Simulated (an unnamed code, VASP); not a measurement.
WS2: VASP beside the unnamed code

The input INCAR:

```
ALGO     = Normal         # electronic algorithm
EDIFF    = 1E-6           # SCF threshold, eV
EDIFFG   = -0.01          # ionic threshold
ENCUT    = 520            # plane-wave cutoff, eV
GGA      = PE             # functional
IBRION   = 2              # ionic algorithm
ISIF     = 2              # what is computed and relaxed
ISMEAR   = 0              # smearing method
IVDW     = 12             # dispersion correction
KPAR     = 2            
LASPH    = T              # aspherical terms in the spheres
LCHARG   = F              # write CHGCAR
LREAL    = F              # projectors in reciprocal space
LWAVE    = F              # write WAVECAR
NELM     = 100            # most SCF steps
NSW      = 60             # ionic steps
PREC     = Accurate       # precision mode
SIGMA    = 0.02           # smearing width, eV
```

The input KPOINTS:

```
k-points
0
Gamma
  12 12 4
```

File POSCAR:

```
WS2
1.0
    3.1800000000      0.0000000000      0.0000000000
   -1.5900000000      2.7539607840      0.0000000000
    0.0000000000      0.0000000000     12.5000000000
W S
2 4
Direct
    0.3333333333      0.6666666667      0.2500000000
    0.6666666667      0.3333333333      0.7500000000
    0.3333333333      0.6666666667      0.6250000000
    0.6666666667      0.3333333333      0.1250000000
    0.3333333333      0.6666666667      0.8750000000
    0.6666666667      0.3333333333      0.3750000000
```

Input for the unnamed code:

```yaml
crystal:
  lattice:
    - [3.18, 0.0, 0.0]
    - [-1.59, 2.753960784, 0.0]
    - [0.0, 0.0, 12.5]
  atoms:
    - { symbol: W, position: [0.3333333333, 0.6666666667, 0.25] }
    - { symbol: W, position: [0.6666666667, 0.3333333333, 0.75] }
    - { symbol: S, position: [0.3333333333, 0.6666666667, 0.625] }
    - { symbol: S, position: [0.6666666667, 0.3333333333, 0.125] }
    - { symbol: S, position: [0.3333333333, 0.6666666667, 0.875] }
    - { symbol: S, position: [0.6666666667, 0.3333333333, 0.375] }
basis:
  ecutwfc: 420
kpoints:
  mp_grid: { grid: [12, 12, 4] }
hamiltonian:
  xc: pbe
  dispersion: d3bj
scf:
  occupations: { method: gaussian, width: 0.02 }
output:
  forces: true
  stress: true
  eigenvalues: true
relax:
  adjacent_minimum: "off"
  f_tol: 0.01
  max_steps: 40
```

Alike in both runs: task relaxation of the atoms; functional PBE; dispersion D3(BJ); k mesh 12 × 12 × 4; occupations gaussian, width 0.02 eV; no spin polarisation.

|  | VASP | unnamed code |
| --- | --- | --- |
| version | VASP 6.6.1 | unnamed code |
| potentials or method | VASP PAW PBE potentials, release 64 (W_sv, S) | scalar-relativistic, plane waves, PAW |
| plane-wave cutoff (eV) | 520 | 420 |
| valence electrons in the cell | 52 | 52 |

```csv
,VASP,unnamed code,unnamed code less VASP
"gap on the k mesh at the Fermi level, each at its own relaxed structure (eV)",1.06,1.04,-0.015
```

The unnamed code's warnings: stress scf threshold loose.

Neither program's run includes spin-orbit coupling.

Cost of the runs:

|  | VASP | unnamed code |
| --- | --- | --- |
| wall time | not given | 9.8 s |
| run on | 2 cores (one MPI rank each) | 1 thread |
| processor | Intel Xeon Platinum 8488C (Sapphire Rapids) | AMD EPYC 9R45 (Zen 5) |
| launch command | `mpirun -np 2 vasp_std > vasp.out` | `dft run input.yaml --threads 1 --pin off --max-ram 2560MiB --backend cpu --events-out ev --progress --plain --runs-dir out` |

Each time is that of a single run on a shared host, so it is rough. The unnamed code's time covers its whole relaxation, of 4 steps. The unnamed code was a development build. These times show the scale of the cost.
